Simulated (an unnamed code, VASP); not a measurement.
## Cs: VASP beside the unnamed code

Contents of INCAR:

```
ALGO     = Fast           # electronic algorithm
EDIFF    = 1E-6           # SCF threshold, eV
ENCUT    = 520            # plane-wave cutoff, eV
ISIF     = 2              # what is computed and relaxed
ISMEAR   = 0              # smearing method
LASPH    = T              # aspherical terms in the spheres
LCHARG   = F              # write CHGCAR
LREAL    = F              # projectors in reciprocal space
LWAVE    = F              # write WAVECAR
NBANDS   = 10             # bands
NELM     = 100            # most SCF steps
PREC     = Accurate       # precision mode
SIGMA    = 0.15           # smearing width, eV
```

KPOINTS

```
k-points
0
Gamma
  12 12 12
```

The input POSCAR:

```
Cs
1.0
   -1.6581971036      3.3163942073      3.3163942073
    3.3163942073     -1.6581971036      3.3163942073
    3.3163942073      3.3163942073     -1.6581971036
Cs
1
Direct
    0.0000000000      0.0000000000      0.0000000000
```

Input for the unnamed code:

```yaml
crystal:
  lattice:
    - [-1.6581971036, 3.3163942073, 3.3163942073]
    - [3.3163942073, -1.6581971036, 3.3163942073]
    - [3.3163942073, 3.3163942073, -1.6581971036]
  atoms:
    - { symbol: Cs, position: [0.0, 0.0, 0.0] }
basis:
  ecutwfc: 420
kpoints:
  mp_grid: { grid: [12, 12, 12] }
hamiltonian:
  xc: lda
scf:
  occupations: { method: gaussian, width: 0.15 }
output:
  forces: true
  stress: true
  eigenvalues: true
```

Alike in both runs: task single point; functional LDA; k mesh 12 × 12 × 12; occupations gaussian, width 0.15 eV; no spin polarisation.

|  | VASP | unnamed code |
| --- | --- | --- |
| version | VASP 6.6.1 | unnamed code |
| potentials or method | VASP PAW LDA potentials, release 64 (Cs_sv) | scalar-relativistic, plane waves, PAW |
| plane-wave cutoff (eV) | 520 | 420 |
| valence electrons in the cell | 9 | 9 |

|  | VASP | unnamed code | unnamed code less VASP |
| --- | --- | --- | --- |
| gap on the k mesh at the Fermi level (eV) | none | none | - |
| pressure (GPa) | -0.2 | -0.2 | +0.01 |

LDA's correlation is that of Perdew and Zunger in VASP and of Perdew and Wang (1992) in the unnamed code. A gap of «none» marks a metal or a gap that the smearing closes.

Spin-orbit coupling is off throughout.
